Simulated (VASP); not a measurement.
# Si11N16 (a cell with a defect) in VASP: a series of runs, part 2 of 2

VASP 6.6.1.

## (4) Single point, PBE, collinear spin

The input, INCAR:

```
SYSTEM = Si11N16
PREC = Accurate
ENCUT = 520
EDIFF = 1E-6
ISMEAR = -1
SIGMA = 0.01
LREAL = .FALSE.
LASPH = .TRUE.
NELM = 200
ALGO = Normal
ISIF = 2
LWAVE = .FALSE.
LCHARG = .FALSE.
ISPIN = 2
MAGMOM = 0 0 0 0 0 0 0 0 0 0 0 0.01 0.02 0 0 0.02 0.16 0 0 0.04 0.01 0 0 0.02 0.45 0 0
LORBIT = 11
NUPDOWN = 1.0
GGA = PE
NBANDS = 85
NELECT = 127.0
GGA_COMPAT = .FALSE.
```

The input, KPOINTS:

```
Automatic mesh
0
G
  1 1 1
  0 0 0
```

The input, POSCAR:

```
Si11N16
1.0
    7.6633883300      0.0000000000      0.0000000000
   -3.8316941700      6.6366889800      0.0000000000
    0.0000000000      0.0000000000      5.8522780000
Si N
11 16
Direct
    0.2237155374      0.8261961675      0.3893964026
    0.4269517412      0.2328977604      0.1836946228
    0.8222025491      0.5915303568      0.1282597990
    0.1803483636      0.4034550976      0.3774388366
    0.5909139818      0.7688137888      0.3779676905
    0.7705386844      0.1661998932      0.1159080276
    0.2275795374      0.8370441973      0.8749169127
    0.8181825984      0.5842927116      0.6218402475
    0.1716196035      0.4047595131      0.8800325275
    0.5365899897      0.6590916062      0.8809113306
    0.7674865664      0.1743569728      0.6271146039
    0.3303580801      0.6681883110      0.3757145508
    0.6758041972      0.3314572985      0.1376925361
    0.9624630427      0.6705167311      0.3718948416
    0.2984471250      0.9718623277      0.1359110076
    0.6755044490      0.7065942090      0.1320979625
    0.3416085266      0.3204926442      0.3772566853
    0.0305694814      0.3229247305      0.1280393720
    0.7009153213      0.0295418394      0.3719433697
    0.3169157793      0.6678648063      0.8836466757
    0.6788326348      0.3344476450      0.6031598294
    0.9577037685      0.6634715011      0.8796670288
    0.2675634073      0.9465756221      0.6291334759
    0.6685916459      0.7005729836      0.6246514605
    0.3861850474      0.3831393949      0.9115898117
    0.0387987900      0.3228037364      0.6271728718
    0.7061616851      0.0435418928      0.8707682718
```

Run with:

```console
cat potpaw_PBE.64/Si/POTCAR potpaw_PBE.64/N/POTCAR > POTCAR
mpirun -np 1 vasp_gam > vasp.out
```

It took 2.8 min on 1 thread of AMD EPYC 7R13, shared host; peak memory 0.48 GiB.

Results (log left out):

- Free energy: -189.4802 eV
- Largest force: 3.118 eV/Å
- Net moment: 1.00 μB per cell
- Site moments: Si -0.00, -0.01 (each value once); N +0.02, +0.05, +0.01, -0.00, +0.00, +0.18, +0.03, +0.21, +0.20 (each value once) μB
- Valence electrons inside the program's atomic spheres: Si 1.71, 1.68, 1.69, 1.66, 1.70, 1.64 (each value once); N 3.96, 4.01, 4.00, 3.94, 3.98, 3.93, 3.88, 3.95, 3.80 (each value once)

Forces on the atoms (eV/Å):
```
Si   0.062  0.176  0.033
Si  -1.375  0.301 -2.783
Si   0.095  0.143  0.091
Si  -0.034  0.012  0.096
Si   0.058  0.057  0.103
Si   0.019 -0.065  0.147
Si   0.039 -0.276 -0.148
Si   0.098  0.098  0.084
Si   0.081 -0.171  0.146
Si   0.121 -0.112  0.152
Si  -0.022  0.030  0.068
N    0.001  0.064 -0.072
N    0.079  0.082  0.075
N    0.087  0.096  0.030
N   -0.118  0.035 -0.272
N    0.069  0.018  0.118
N   -0.035 -0.175  0.205
N   -0.073  0.024  0.108
N    0.154  0.031  0.095
N    0.113 -0.165 -0.018
N    0.213  0.231  0.460
N    0.054  0.117  0.100
N    0.008 -0.054  0.065
N   -0.041 -0.126  0.103
N    0.142 -0.285  0.812
N    0.188 -0.069  0.122
N    0.018 -0.018  0.080
```

Caveat: the k points lie up to 1.07 Å⁻¹ apart, too coarse for converged energies, forces and pressures; the cell carries a net charge on a neutralising background, which shifts energy and pressure; the total moment is fixed, so each spin has its own Fermi level and the state may be an excited one.

## (5) Single point, PBE, collinear spin

The input, INCAR:

```
SYSTEM = Si11N16
ALGO = Normal ; EDIFF = 1E-6
ENCUT = 520 ; GGA = PE
GGA_COMPAT = .False. ; ISIF = 2
ISMEAR = -1 ; ISPIN = 2
LASPH = .True. ; LCHARG = .True.
LELF = .True. ; LORBIT = 11
LREAL = .False. ; LVHAR = .True.
LWAVE = .False. ; MAGMOM = 0 0 0 0 0 0 0 0 0 0 0 0.01 0.02 0 0 0.02 0.16 0 0 0.04 0.01 0 0 0.02 0.45 0 0
NBANDS = 85 ; NELECT = 127.0
NELM = 200 ; NUPDOWN = 1.0
PREC = Accurate ; SIGMA = 0.01
```

The input, KPOINTS:

```
k-points
0
Gamma
  1 1 1
  0 0 0
```

The input, POSCAR:

```
Si11N16
1.0
    7.6633883300      0.0000000000      0.0000000000
   -3.8316941700      6.6366889800      0.0000000000
    0.0000000000      0.0000000000      5.8522780000
Si N
11 16
Direct
    0.2166148020      0.8173782162      0.3916191268
    0.4784722470      0.2171709424      0.3432287393
    0.8144190876      0.5843555441      0.1280754264
    0.1809299134      0.4027589673      0.3770350622
    0.5876108958      0.7658483041      0.3768776876
    0.7714428316      0.1701286595      0.1139424682
    0.2330283536      0.8500711751      0.8890881465
    0.8124471256      0.5811990002      0.6217078204
    0.1716323264      0.4129400983      0.8764771598
    0.5349390822      0.6652208674      0.8768891362
    0.7675251571      0.1719438719      0.6269047711
    0.3282654236      0.6650299590      0.3842925780
    0.6706539118      0.3270136670      0.1384753082
    0.9565901261      0.6657218702      0.3746597479
    0.3025995369      0.9696261222      0.1558147101
    0.6717763698      0.7052418780      0.1304977310
    0.3477474009      0.3299619745      0.3706773670
    0.0330729265      0.3217401036      0.1267525227
    0.6942176256      0.0290245634      0.3714389508
    0.3156055881      0.6766814015      0.8896334043
    0.6637819556      0.3223307596      0.5818334331
    0.9525131549      0.6576671007      0.8787521714
    0.2682223555      0.9495760641      0.6297390520
    0.6733038088      0.7065487044      0.6231781880
    0.3870337330      0.3963658698      0.8715190905
    0.0321518676      0.3263491790      0.6251063261
    0.7058755677      0.0445545966      0.8704022605
```

Potentials or basis: VASP PAW PBE potentials, release 64 (Si, N).

Run with:

```console
cat potpaw_PBE.64/Si/POTCAR potpaw_PBE.64/N/POTCAR > POTCAR
mpirun -np 1 vasp_gam > vasp.out
```

OUTCAR:

```text
SYSTEM = Si11N16
   EDIFF = 1E-6
   ENCUT = 520
   GGA = PE
   ISIF = 2
   ISMEAR = -1
   ISPIN = 2
   LASPH = .True.
   LORBIT = 11
   LREAL = .False.
   NELECT = 127.0
   NELM = 200
   NUPDOWN = 1.0
   PREC = Accurate

 ion  position               nearest neighbor table
   1  0.217  0.817  0.392-  23 1.65  15 1.71  14 1.74  12 1.76   2 2.71   7 2.92   7 2.95   8 3.01
                             4 3.05   5 3.06   3 3.09
   2  0.478  0.217  0.343-  17 1.63  13 1.75  21 1.86  15 2.02   1 2.71   6 2.79  11 2.92   3 2.98
                             8 3.14
   3  0.814  0.584  0.128-  13 1.71  22 1.72  14 1.73  16 1.75   8 2.89  10 2.91   8 2.96   2 2.98
                             6 3.02   5 3.08   1 3.09   7 3.14
   4  0.181  0.403  0.377-  17 1.63  12 1.75  26 1.76  18 1.76   9 2.93   9 2.93   5 2.96   1 3.05
                            11 3.11   6 3.13
   5  0.588  0.766  0.377-  16 1.74  12 1.74  24 1.74  19 1.76   4 2.96  10 3.00  10 3.00   1 3.06
[... 470 lines left out ...]
      5.23868      0.29570      5.09384         0.006232     -0.008892      0.010140
 -----------------------------------------------------------------------------------
    total drift:                                0.000398     -0.000600     -0.000187

  FREE ENERGIE OF THE ION-ELECTRON SYSTEM (eV)
  ---------------------------------------------------
  free  energy   TOTEN  =      -188.7730512154 eV

  energy  without entropy=     -188.7730512154  energy(sigma->0) =     -188.77305122

 total charge

# of ion       s       p       d       tot
------------------------------------------
    1        0.681   1.047   0.000   1.727
    2        0.660   0.911   0.000   1.571
    3        0.682   1.013   0.000   1.695
    4        0.679   1.017   0.000   1.696
    5        0.676   0.980   0.000   1.657
    6        0.676   1.031   0.000   1.707
[... 19 lines left out ...]
   26        1.210   2.751   0.000   3.961
   27        1.220   2.713   0.000   3.932
--------------------------------------------------
tot         26.932  54.496   0.000  81.428

 magnetization (x)

# of ion       s       p       d       tot
------------------------------------------
    1       -0.000  -0.000   0.000  -0.000
    2       -0.001  -0.000   0.000  -0.002
    3       -0.000   0.000   0.000  -0.000
    4       -0.001  -0.001   0.000  -0.002
    5       -0.000  -0.001   0.000  -0.001
    6       -0.000  -0.000   0.000  -0.001
[... 19 lines left out ...]
   26       -0.001   0.004   0.000   0.004
   27       -0.000   0.000   0.000   0.000
--------------------------------------------------
tot          0.012   0.685   0.000   0.696
```

stdout:

```text
POSCAR found type information on POSCAR SiN
 POSCAR found :  2 types and      27 ions
 scaLAPACK will be used
 -----------------------------------------------------------------------------
|                                                                             |
|                                                                             |
|     You have a (more or less) 'large supercell' and for larger cells it     |
|     might be more efficient to use real-space projection operators.         |
|     Therefore, try LREAL= Auto in the INCAR file.                           |
|     Mind: For very accurate calculation, you might also keep the            |
|     reciprocal projection scheme (i.e. LREAL=.FALSE.).                      |
|                                                                             |
 -----------------------------------------------------------------------------

 LDA part: xc-table for (Slater+PW92), standard interpolation
 POSCAR, INCAR and KPOINTS ok, starting setup
 FFT: planning ... GRIDC
 FFT: planning ... GRID_SOFT
 FFT: planning ... GRID
 WAVECAR not read
 entering main loop
 the old and the new charge density differ
 old charge density:   124.00000 new  127.00000
    0.419E+01
```

Run time: 2.3 min. Hardware: 1 thread of AMD EPYC 7R13, shared host; peak memory 0.48 GiB.

Results:

- Free energy: -188.7731 eV
- Largest force: 0.083 eV/Å
- Net moment: 1.00 μB per cell
- Site moments: Si -0.00, +0.00, -0.01 (each value once); N +0.01, +0.00, -0.00, +0.20, +0.04, +0.42 (each value once) μB
- Valence electrons inside the program's atomic spheres: Si 1.73, 1.57, 1.70, 1.66, 1.71, 1.62, 1.65 (each value once); N 3.98, 4.00, 3.89, 3.97, 3.94, 3.95, 3.91, 3.92, 3.96, 3.76, 3.93 (each value once)

Forces on the atoms (eV/Å):
```
Si  -0.007 -0.001 -0.018
Si  -0.035 -0.005  0.075
Si  -0.002  0.004  0.004
Si   0.000 -0.003 -0.006
Si   0.013  0.004 -0.005
Si  -0.004  0.001  0.023
Si   0.002 -0.011 -0.008
Si   0.001  0.016  0.003
Si  -0.018 -0.007 -0.008
Si   0.017  0.030 -0.006
Si   0.007 -0.007 -0.014
N   -0.019  0.008 -0.014
N    0.028 -0.005  0.017
N    0.019  0.004 -0.012
N   -0.021 -0.028 -0.016
N   -0.001 -0.009 -0.002
N   -0.027  0.008  0.013
N   -0.003  0.002  0.000
N    0.012  0.018 -0.001
N   -0.014  0.011 -0.012
N    0.026 -0.005  0.022
N   -0.004  0.002 -0.005
N    0.014  0.005 -0.026
N   -0.007 -0.007 -0.004
N    0.022 -0.018 -0.009
N   -0.005  0.001 -0.001
N    0.006 -0.009  0.010
```

Caveat: the k points lie up to 1.07 Å⁻¹ apart, too coarse for converged energies, forces and pressures; the cell carries a net charge on a neutralising background, which shifts energy and pressure; the total moment is fixed, so each spin has its own Fermi level and the state may be an excited one.
